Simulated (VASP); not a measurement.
Ru: single point with PBE

Ru:

```
CELL_PARAMETERS angstrom
2.71981 0.00000 0.00000
-1.35991 2.35543 0.00000
0.00000 0.00000 4.29655
ATOMIC_POSITIONS crystal
Ru 0.33333 0.66667 0.25000
Ru 0.66667 0.33333 0.75000
```

```json
{"Program": "VASP 6.6.1", "Task": "single point", "Functional": "PBE", "Potentials or basis": "VASP PAW PBE potentials, release 64 (Ru_pv)", "Cutoff": "520 eV", "k mesh": "18 × 18 × 10", "Occupations": "gaussian, width 0.1 eV", "Spin": "no spin polarisation"}
```

```json
{
 "Pressure": "0.0 GPa",
 "Band gap on the k mesh": "zero (bands 14 and 15 overlap by 3.07 eV)"
}
```

Levels at points of the mesh, in eV from the Fermi level:
```csv
k point,band 10,band 11,band 12,band 13,band 14,band 15,band 16,band 17,band 18,band 19
"(0.00, 0.00, 0.00)",-2.53,-2.35,-1.86,-1.86,-1.37,-1.37,1.16,1.16,1.30,10.17
"(0.50, 0.00, 0.00)",-2.96,-2.02,-1.77,-1.48,1.39,1.80,1.88,3.99,6.03,10.44
"(0.00, 0.00, 0.50)",-2.70,-2.70,-2.70,-2.65,-2.65,0.54,0.54,0.54,0.54,10.45
"(0.50, 0.00, 0.50)",-4.42,-1.03,-1.03,0.45,0.45,1.64,1.64,3.35,3.35,10.37
```

It took 46 s on 1 thread of Intel(R) Xeon(R) Platinum 8488C (Sapphire Rapids), with other jobs on the host, peak memory 0.21 GiB.
